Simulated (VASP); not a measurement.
# GaP in VASP: relaxation of the atoms with PBE+D3(BJ)

Aim: the relaxation of the atoms of GaP with PBE+D3(BJ).

Program: VASP 6.6.1. These are calculated values, not measurements. Logs are shortened: lines on timing, memory, paths and dates and some standing lists are left out, and cuts for length are marked.

## (1) The cell of the first run

The cell holds a slab with vacuum, 2 atoms: a = 3.959 Å, b = 3.901 Å, c = 28.000 Å, α = 90.00°, β = 90.00°, γ = 120.49°.

## (2) Relaxation of the atoms, PBE+D3(BJ) (strain along x +0.020)

Input file INCAR:

```
SYSTEM = GaP
ALGO = Normal
DIPOL = 0.5 0.5 0.500
EDIFF = 1E-7
EDIFFG = -0.01
ENCUT = 450
GGA = PE
GGA_COMPAT = .False.
IBRION = 2
IDIPOL = 3
ISIF = 2
ISMEAR = 0
IVDW = 12
LASPH = .True.
LCHARG = .False.
LDIPOL = .True.
LREAL = .False.
LWAVE = .False.
NELM = 120
NELMDL = -8
NELMIN = 4
NSW = 60
PREC = Accurate
SIGMA = 0.02
```

Input file KPOINTS:

```
k-points
0
Gamma
  9 9 1
  0 0 0
```

Input file POSCAR:

```
GaP
1.0
    3.9587199405      0.0000000000      0.0000000000
   -1.9793599703      3.3611294461      0.0000000000
    0.0000000000      0.0000000000     28.0000000000
Ga P
1 1
Direct
    0.3333333333      0.6666666667      0.5070607895
    0.6666666667      0.3333333333      0.4929392105
```

Potentials or basis: VASP PAW PBE potentials, release 64 (Ga_d, P).

Started as:

```console
cat potpaw_PBE.64/Ga_d/POTCAR potpaw_PBE.64/P/POTCAR > POTCAR
mpirun -np 1 vasp_std > vasp.out
```

OUTCAR:

```text
SYSTEM = GaP
   EDIFF = 1E-7
   EDIFFG = -0.01
   ENCUT = 450
   GGA = PE
   IBRION = 2
   ISIF = 2
   ISMEAR = 0
   IVDW = 12
   LASPH = .True.
   LREAL = .False.
   NELM = 120
   NELMDL = -8
   NELMIN = 4
   NSW = 60
   PREC = Accurate
 IVDW          = 12

 ion  position               nearest neighbor table
   1  0.333  0.667  0.507-   2 2.28   2 2.31   2 2.31
   2  0.667  0.333  0.493-   1 2.28   1 2.31   1 2.31

  Warning from LATTYP: Monoclinic adjustment (A1->A3, A2->A1, A3->A2)!
  LATTYP: Found a base centered orthorhombic cell.
 ALAT       =     3.9587199405
 B/A-ratio  =     1.6980890271
 C/A-ratio  =     7.0729933971

  Lattice vectors:

 A1 = (   1.9793599703,  -3.3611294461,   0.0000000000)
 A2 = (   1.9793599702,   3.3611294461,   0.0000000000)
 A3 = (   0.0000000000,   0.0000000000,  28.0000000000)

Analysis of symmetry for initial positions (statically):
=====================================================================
 Subroutine PRICEL returns:
 Original cell was already a primitive cell.

 Routine SETGRP: Setting up the symmetry group for a
 base centered orthorhombic supercell.

 Subroutine GETGRP returns: Found  2 space group operations
 (whereof  2 operations were pure point group operations)
 out of a pool of  8 trial point group operations.

The static configuration has the point symmetry C_1h.

Analysis of symmetry for dynamics (positions and initial velocities):
=====================================================================
 Subroutine PRICEL returns:
 Original cell was already a primitive cell.

 Routine SETGRP: Setting up the symmetry group for a
 base centered orthorhombic supercell.

 Subroutine GETGRP returns: Found  2 space group operations
 (whereof  2 operations were pure point group operations)
 out of a pool of  8 trial point group operations.

The dynamic configuration has the point symmetry C_1h.

 Subroutine INISYM returns: Found  2 space group operations
 (whereof  2 operations are pure point group operations),
 and found     1 'primitive' translations

----------------------------------------------------------------------------------------

                                     Primitive cell

  volume of cell :     372.5616

  direct lattice vectors                    reciprocal lattice vectors
     3.958719940  0.000000000  0.000000000     0.252606907  0.148759519  0.000000000
    -1.979359970  3.361129446  0.000000000     0.000000000  0.297519038  0.000000000
     0.000000000  0.000000000 28.000000000     0.000000000  0.000000000  0.035714286

  length of vectors
     3.958719940  3.900648285 28.000000000     0.293154642  0.297519038  0.035714286

  position of ions in fractional coordinates (direct lattice)
     0.333333333  0.666666667  0.507060790
     0.666666667  0.333333333  0.492939210

  ion indices of the primitive-cell ions
   primitive index   ion index
                 1           1
                 2           2

----------------------------------------------------------------------------------------

 KPOINTS: k-points

Automatic generation of k-mesh.
 Grid dimensions read from file:
 generate k-points for:    9    9    1

 Generating k-lattice:

  Cartesian coordinates                     Fractional coordinates (reciprocal lattice)
     0.028067434  0.016528835  0.000000000     0.111111111 -0.000000000  0.000000000
     0.000000000  0.033057671  0.000000000     0.000000000  0.111111111  0.000000000
     0.000000000  0.000000000  0.035714286     0.000000000  0.000000000  1.000000000

  Length of vectors
     0.032572738  0.033057671  0.035714286

  Shift w.r.t. Gamma in fractional coordinates (k-lattice)
     0.000000000  0.000000000  0.000000000

 Subroutine IBZKPT returns following result:
 ===========================================

 Found     25 irreducible k-points:

 Following reciprocal coordinates:
            Coordinates               Weight
  0.000000  0.000000  0.000000      1.000000
  0.111111  0.000000  0.000000      4.000000
  0.222222  0.000000  0.000000      4.000000
  0.333333  0.000000  0.000000      4.000000
  0.444444  0.000000  0.000000      4.000000
  0.000000  0.111111  0.000000      2.000000
[... 16 lines left out ...]
  0.333333  0.333333  0.000000      2.000000
  0.000000  0.444444  0.000000      2.000000
   k-points           NKPTS =     25   k-points in BZ     NKDIM =     25   number of bands    NBANDS=     13
   number of dos      NEDOS =    301   number of ions     NIONS =      2
   total plane-waves  NPLWV = 153664
   dimension x,y,z NGX =    28 NGY =   28 NGZ =  196
   dimension x,y,z NGXF=    56 NGYF=   56 NGZF=  392
   ions per type =               1   1
   NGX,Y,Z   is equivalent  to a cutoff of  11.76, 11.93, 11.64 a.u.
   NGXF,Y,Z  is equivalent  to a cutoff of  23.52, 23.87, 23.27 a.u.
 SYSTEM =  GaP
   PREC   = accura    normal or accurate (medium, high low for compatibility)
   ISTART =      0    job   : 0-new  1-cont  2-samecut
   ICHARG =      2    charge: 1-file 2-atom 10-const
   ISPIN  =      1    spin polarized calculation?
   LNONCOLLINEAR =      F non collinear calculations
   LSORBIT =      F    spin-orbit coupling
   LASPH  =      T    aspherical Exc in radial PAW
   ENCUT  =  450.0 eV  33.07 Ry    5.75 a.u.   6.85  6.75 48.43*2*pi/ulx,y,z
   NELM   =    120;   NELMIN=  4; NELMDL= -8     # of ELM steps
   EDIFF  = 0.1E-06   stopping-criterion for ELM
   LREAL  =      F    real-space projection
   EDIFFG = -.1E-01   stopping-criterion for IOM
   NSW    =     60    number of steps for IOM
   IBRION =      2    ionic relax: 0-MD 1-quasi-New 2-CG
   NFREE  =      1    steps in history (QN), initial steepest desc. (CG)
   ISIF   =      2    stress and relaxation
   ISYM   =      2    0-nonsym 1-usesym 2-fastsym
   POTIM  = 0.5000    time-step for ionic-motion
   TEBEG  =    0.0;   TEEND  =   0.0 temperature during run
   PSTRESS=    0.0 pullay stress
   NELECT =      18.0000    total number of electrons
   NUPDOWN=      -1.0000    fix difference up-down
   EMIN   =  10.00;   EMAX   =-10.00  energy-range for DOS
   EFERMI =   0.00;   METHOD = LEGACY
   ISMEAR =     0;   SIGMA  =   0.02  broadening in eV -4-tet -1-fermi 0-gaus
   EFERMI_NEDOS =   21; number of points for ismear=-14 and -15
   IALGO  =     38    algorithm
   IMIX   =      4    mixing-type and parameters
     AMIX     =   0.40;   BMIX     =  1.00
     AMIX_MAG =   1.60;   BMIX_MAG =  1.00
  volume/ion in A,a.u.               =     186.28      1257.08
  Fermi-wavevector in a.u.,A,eV,Ry     =   0.596256  1.126761  4.837165  0.355522
  Thomas-Fermi vector in A             =   1.646533
   LORBIT       =      0    0 simple, 1 ext, 2 COOP (PROOUT), +10 PAW based schemes
   GGA     = PE    functional components
   LHFCALC =     F    Hartree Fock is set to
   AEXX    =    0.0000 exact exchange contribution
   IVDW    =    12    specifies the selected vdW correction
   LEPSILON=     F    determine dielectric tensor
   LRPA    =     F    only Hartree local field effects (RPA)
 conjugate gradient relaxation of ions
 non-spin polarized calculation
 Gauss-broadening in eV      SIGMA  =   0.02
  energy-cutoff  :      450.00
  volume of cell :      372.56
 maximum number of plane-waves:      8107
   NGX = 13   NGY = 13   NGZ = 97

 dipolmoment           0.000000      0.000000      0.000001 electrons x Angstroem

--------------------------------------- Ionic step        1  -------------------------------------------

 number of electron      17.9999999 magnetization

 Free energy of the ion-electron system (eV)
  ---------------------------------------------------
  ext. energy  EPLUGINS =         0.00000000
  ---------------------------------------------------
  free energy    TOTEN  =        -8.25377100 eV

  energy without entropy =       -8.25377100  energy(sigma->0) =       -8.25377100

------------------------ aborting loop because EDIFF is reached ----------------------------------------

 Edisp (eV)   -0.25247

 E8    (eV) :    -0.1142

  FORCE on cell =-STRESS in cart. coord.  units (eV):
  Direction    XX          YY          ZZ          XY          YZ          ZX
  --------------------------------------------------------------------------------------
  -------------------------------------------------------------------------------------
  Total      -1.25429    -0.31457    -0.03940     0.00000    -0.06968     0.00000
  in kB      -5.39399    -1.35277    -0.16942     0.00000    -0.29964     0.00000
  external pressure =       -2.31 kB  Pullay stress =        0.00 kB
[... 181 lines left out ...]
  energy  without entropy=       -8.5079584688  energy(sigma->0) =       -8.50795847

--------------------------------------- Ionic step        6  -------------------------------------------

 number of electron      18.0000004 magnetization

 dipolmoment           0.000000      0.000000     -0.052677 electrons x Angstroem

 Free energy of the ion-electron system (eV)
  ---------------------------------------------------
  ext. energy  EPLUGINS =         0.00000000
  ---------------------------------------------------
  free energy    TOTEN  =        -8.25541012 eV

  energy without entropy =       -8.25541012  energy(sigma->0) =       -8.25541012

 E-fermi :  -4.1998     XC(G=0):  -1.5484

 val. band max:       -4.2927041613   @ k =   0.3333   0.3333   0.0000
 cond. band min:      -2.8286568245   @ k =   0.0000   0.0000   0.0000
 fundamental gap:      1.4640473368
 Fermi energy:        -4.1998163343

 k-point     1 :       0.0000    0.0000    0.0000
  band No.  band energies     occupation
      1     -18.8754      2.00000
      2     -18.7431      2.00000
      3     -18.7423      2.00000
      4     -18.6918      2.00000
      5     -18.6899      2.00000
      6     -15.2601      2.00000
      7      -6.5133      2.00000
      8      -4.9004      2.00000
      9      -4.7460      2.00000
     10      -2.8287      0.00000
     11      -0.4379      0.00000
     12       0.4343      0.00000
     13       0.5445      0.00000
[... 353 lines left out ...]
 k-point    24 :       0.0000    0.4444    0.0000
  band No.  band energies     occupation
      1     -18.8379      2.00000
      2     -18.7636      2.00000
      3     -18.7236      2.00000
      4     -18.7073      2.00000
      5     -18.6590      2.00000
      6     -13.6629      2.00000
      7     -10.2576      2.00000
      8      -6.3232      2.00000
      9      -4.7726      2.00000
     10      -2.3280      0.00000
     11      -1.5940      0.00000
     12       2.2283      0.00000
     13       3.2685      0.00000

 [... further k-points ...]

------------------------ aborting loop because EDIFF is reached ----------------------------------------

 vacuum level on the upper side and lower side of the slab       (xc-potential included)        -0.424         0.293

 Edisp (eV)   -0.25262

 E8    (eV) :    -0.1143

  FORCE on cell =-STRESS in cart. coord.  units (eV):
  Direction    XX          YY          ZZ          XY          YZ          ZX
  --------------------------------------------------------------------------------------
  -------------------------------------------------------------------------------------
  Total      -1.06653    -0.37348    -0.02244     0.00000    -0.00012     0.00000
  in kB      -4.58654    -1.60613    -0.09648     0.00000    -0.00052     0.00000
  external pressure =       -2.10 kB  Pullay stress =        0.00 kB
[... 17 lines left out ...]
  FREE ENERGIE OF THE ION-ELECTRON SYSTEM (eV)
  ---------------------------------------------------
  free  energy   TOTEN  =        -8.5080333250 eV

  energy  without entropy=       -8.5080333250  energy(sigma->0) =       -8.50803333

 reached required accuracy - stopping structural energy minimisation

 vacuum level on the upper side and lower side of the slab         0.624         1.350
```

It took 18 min on 1 thread of Intel Xeon 8259CL, shared host; peak memory 0.48 GiB.

What came out:

```yaml
Free_energy: -8.5080 eV
Energy_gained_by_relaxing: 0.9 meV/atom
Ionic_steps: 6
Largest_force_after_relaxing: 0.009 eV/Å
Band_gap_on_the_k_mesh: 1.46 eV (least direct gap 1.92 eV)
Dispersion_energy_per_atom: -0.126 eV
```

Forces in eV/Å, atoms in the order of the input:
```
Ga   0.000 -0.001  0.009
P    0.000  0.001 -0.009
```

Step by step:
```csv
step,energy change (eV),largest force (eV/Å),pressure (GPa)
1,0.0000,0.1817,-0.23
2,-0.0013,0.0525,-0.23
3,-0.0014,0.0366,-0.23
4,-0.0015,0.0315,-0.23
5,-0.0017,0.0170,-0.22
6,-0.0018,0.0091,-0.21
```

Final structure:
```
Ga P
1.0
     3.95872    0.00000    0.00000
    -1.97936    3.36113    0.00000
     0.00000    0.00000   28.00000
Ga P
1 1
Direct
  0.33229 0.66457 0.50638
  0.66771 0.33543 0.49362
```

Caveat: the cell differs from its parent crystal (strain along x +0.020).
